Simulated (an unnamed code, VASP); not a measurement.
Two plane-wave programs on Sc

File INCAR:

```
SYSTEM = Sc
PREC = Accurate ; ENCUT = 520
EDIFF = 1E-6 ; ISMEAR = 0
SIGMA = 0.1 ; LREAL = .False.
LASPH = .True. ; NELM = 60
ALGO = Normal ; ISIF = 2
LWAVE = .False. ; LCHARG = .False.
LDIPOL = .True. ; IDIPOL = 3
DIPOL = 0.5 0.5 0.499 ; GGA = PS
NBANDS = 36
```

KPOINTS

```
Automatic mesh
0
Gamma
  22 22 1
  0 0 0
```

Contents of POSCAR:

```
Sc
1.0
    3.2109718900      0.0000000000      0.0000000000
    0.0000000000      3.2109718900      0.0000000000
    0.0000000000      0.0000000000     26.0820001558
Sc
5
Direct
    0.5000000000      0.5000000000      0.3258952515
    0.0000000000      0.0000000000      0.4129476309
    0.5000000000      0.5000000000      0.5005094459
    0.0000000000      0.0000000000      0.5883751029
    0.5000000000      0.5000000000      0.6696086161
```

Input for the unnamed code:

```yaml
crystal:
  lattice:
    - [3.21097189, 0.0, 0.0]
    - [0.0, 3.21097189, 0.0]
    - [0.0, 0.0, 26.0820001558]
  atoms:
    - { symbol: Sc, position: [0.5, 0.5, 0.3258952515] }
    - { symbol: Sc, position: [0.0, 0.0, 0.4129476309] }
    - { symbol: Sc, position: [0.5, 0.5, 0.5005094459] }
    - { symbol: Sc, position: [0.0, 0.0, 0.5883751029] }
    - { symbol: Sc, position: [0.5, 0.5, 0.6696086161] }
basis:
  ecutwfc: 420
  fft_grid_basis: typed
kpoints:
  mp_grid: { grid: [22, 22, 1] }
hamiltonian:
  xc: pbesol
scf:
  occupations: { method: gaussian, width: 0.1 }
output:
  forces: true
  eigenvalues: true
  band_densities:
    - { e_range: [-2.0, -1.0] }
    - { e_range: [-1.0, -0.5] }
    - { e_range: [-0.5, -0.25] }
    - { e_range: [-0.25, 0.0] }
    - { e_range: [0.0, 0.25] }
    - { e_range: [0.25, 0.5] }
    - { e_range: [0.5, 1.0] }
    - { e_range: [1.0, 1.5] }
  band_residual_tolerance: 1.0e-05
  write_potential: true
  elf: true
  write_density: true
  volumetric_format: npy
efield:
  axis: 3
  dipole_correction: true
  ramp_width: 0.04
checkpoint:
  read: start.run
  write: ck
  compress: false
  write_wavefunctions: false
  write_every: 100000
```

Alike in both runs: task single point; functional PBEsol; k mesh 22 × 22 × 1; occupations gaussian, width 0.1 eV; no spin polarisation.

|  | VASP | unnamed code |
| --- | --- | --- |
| version | VASP 6.6.1 | unnamed code |
| potentials or method | VASP PAW PBE potentials, release 64 (Sc_sv) | scalar-relativistic, plane waves, PAW |
| plane-wave cutoff (eV) | 520 | 420 |
| valence electrons in the cell | 55 | 55 |

|  | VASP | unnamed code | unnamed code less VASP |
| --- | --- | --- | --- |
| gap on the k mesh at the Fermi level (eV) | none | none | - |
| rms of the force components (eV/Å) | 0.154 | 0.156 | +0.0015 |

VASP's potentials were made for PBE, not for PBEsol. Atom by atom the forces differ by 0.003 eV/Å (rms over components). A gap of «none» marks a metal or a gap that the smearing closes. With one functional, cell and mesh, what is left measures potentials, basis and numerics. The unnamed code's warnings: published levels not confirmed, xc potential rough in thin density.

Cost of the runs:

|  | unnamed code | VASP |
| --- | --- | --- |
| wall time | 163 s | not given |
| run on | 1 thread | 1 core |
| processor | Arm Neoverse V1 | Intel Xeon 6975P-C (Granite Rapids) |
| launch command | `dft run input.yaml --threads 1 --pin off --max-ram 2211MiB --backend cpu --events-out ev --progress --plain --runs-dir out` | `mpirun -np 1 vasp_std > vasp.out` |

Each time is that of a single run on a host shared with other jobs, which can slow it. A run may also have computed things that aren't shown. The unnamed code was a development build.
